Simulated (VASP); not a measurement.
GaAs, 2 atoms in the cell. The structure is cubic, space group F-43m (No. 216). Conventional cell: a = 5.746 Å, b = 5.746 Å, c = 5.746 Å, α = 90.00°, β = 90.00°, γ = 90.00°. Within 3.3 Å of Ga (site symmetry -43m) lie 4 As at 2.49 Å. As (site symmetry -43m) has 4 Ga at 2.49 Å within 3.3 Å. 

- Program: VASP 6.6.1
- Task: single point
- Functional: PBE
- Potentials or basis: VASP PAW PBE potentials, release 64 (Ga_d, As)
- Cutoff: 500 eV
- k mesh: 12 × 12 × 12
- Occupations: gaussian, width 0.02 eV
- Spin: no spin polarisation
- Dipole correction: no
- Further INCAR settings: ALGO = Normal; EDIFF = 1e-06; NBANDS = 16

Potentials or basis: VASP PAW PBE potentials, release 64 (Ga_d, As).

Run with:

```sh
$ cat potpaw_PBE.64/Ga_d/POTCAR potpaw_PBE.64/As/POTCAR > POTCAR
$ mpirun -np 1 vasp_std > vasp.out
```

Hardware: 1 thread of Intel Xeon 8481C, with other jobs on the host.

How long does it take, and how much memory?

Wall time 72 s on 1 thread of Intel Xeon 8481C (shared host), peak memory 0.2 GiB. Counts: scf iterations 12, k points 72.
